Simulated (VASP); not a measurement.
Wanted: the native input for a VASP 6.6.1 run.

```yaml
Task: single point
Functional: PBE
Potentials_or_basis: VASP PAW PBE potentials, release 64 (Si, F)
Cutoff: 520 eV
k_mesh: 2 × 2 × 2
Occupations: gaussian, width 0.1 eV
Spin: no spin polarisation
Dipole_correction: no
Further_INCAR_settings: LREAL = Auto; ALGO = Normal; EDIFF = 1e-06; NBANDS = 67
```

The structure of SiF7 lies in POSCAR:

```
SiF7
1.0
    7.8292799952      0.0000000000      0.0000000000
    0.0000000000      7.8292799952      0.0000000000
    0.0000000000      0.0000000000      7.8292799952
Si F
2 14
Direct
    0.5000000000      0.5000000000      0.5000000000
    0.0000000000      0.0000000000      0.0000000000
    0.3837037537      0.3837037537      0.6162962463
    0.3837037537      0.6162962463      0.3837037537
    0.6162962463      0.6162962463      0.6162962463
    0.6162962463      0.3837037537      0.3837037537
    0.5000000000      0.0903250693      0.0000000000
    0.5000000000      0.9096749307      0.0000000000
    0.0000000000      0.5000000000      0.9096749307
    0.0000000000      0.5000000000      0.0903250693
    0.9096749307      0.0000000000      0.5000000000
    0.0903250693      0.0000000000      0.5000000000
    0.8837518739      0.8837518739      0.1162481261
    0.1162481261      0.8837518739      0.8837518739
    0.8837518739      0.1162481261      0.8837518739
    0.1162481261      0.1162481261      0.1162481261
```

The input as run:

INCAR

```
SYSTEM = SiF7
PREC = Accurate
ENCUT = 520
EDIFF = 1E-6
ISMEAR = 0
SIGMA = 0.1
LREAL = Auto
LASPH = .True.
NELM = 60
ALGO = Normal
ISIF = 2
LWAVE = .False.
LCHARG = .False.
GGA = PE
NBANDS = 67
```

KPOINTS

```
regular mesh
0
Gamma
  2 2 2
  0 0 0
```

Potentials or basis: VASP PAW PBE potentials, release 64 (Si, F).

Launch:

```bash
$ cat potpaw_PBE.64/Si/POTCAR potpaw_PBE.64/F/POTCAR > POTCAR
$ mpirun -np 1 vasp_std > vasp.out
```

Results of the run:

```json
{
  "Pressure": "0.3 GPa",
  "Largest force": "0.366 eV/Å",
  "Band gap on the k mesh": "3.51 eV"
}
```

Run time: 2.5 min on 1 thread of AMD EPYC 7R13 Processor (Zen 3), on a shared host, peak memory 0.44 GiB.
